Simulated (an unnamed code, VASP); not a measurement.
# NaYbF3 in VASP and in the unnamed code

```
Na Yb F
1.0
     4.11729    0.00000    0.00000
     0.00000    4.11729    0.00000
     0.00000    0.00000    4.11729
Na Yb F
1 1 3
Cartesian
  2.0586 2.0586 2.0586
  0.0000 0.0000 0.0000
  0.0000 2.0586 2.0586
  2.0586 0.0000 2.0586
  2.0586 2.0586 0.0000
```

Change from the starting cell: species swapped into the LaTiO3 type (Pm-3m, No. 221).

Alike in both runs: functional PBE; k mesh 10 × 10 × 10; occupations gaussian, width 0.1 eV; no spin polarisation.

The unnamed code relaxed the structure, and its values are those at the end. VASP's run is a single point on that final structure, the one shown.

```csv
,VASP,unnamed code
version,VASP 6.6.1,unnamed code
potentials or method,"VASP PAW PBE potentials, release 64 (Na_pv, Yb, F)","scalar-relativistic, plane waves, PAW"
plane-wave cutoff (eV),520,420
valence electrons in the cell,52,54
```

```tsv
	VASP	unnamed code	unnamed code less VASP
gap on the k mesh at the Fermi level (eV)	none	none	-
pressure (GPa)	0.4	0.0	-0.39
```

A gap of «none» marks a metal or a gap that the smearing closes. With one functional, cell and mesh, what is left measures potentials, basis and numerics. VASP's potentials hold 52 valence electrons a cell and the unnamed code's 54, so a difference there can come from the potentials and not from the codes.

Neither program's run includes spin-orbit coupling.

Cost of the runs:

- unnamed code: 110 s of wall time on 1 thread of an Arm Neoverse N1, started by `dft run input.yaml --threads 1 --pin off --max-ram 2048MiB --backend cpu --events-out ev --progress --plain --runs-dir out`.

Each time is that of a single run on a host shared with other jobs, which can slow it. The unnamed code's time covers its whole relaxation, of 6 steps. The unnamed code was a development build.
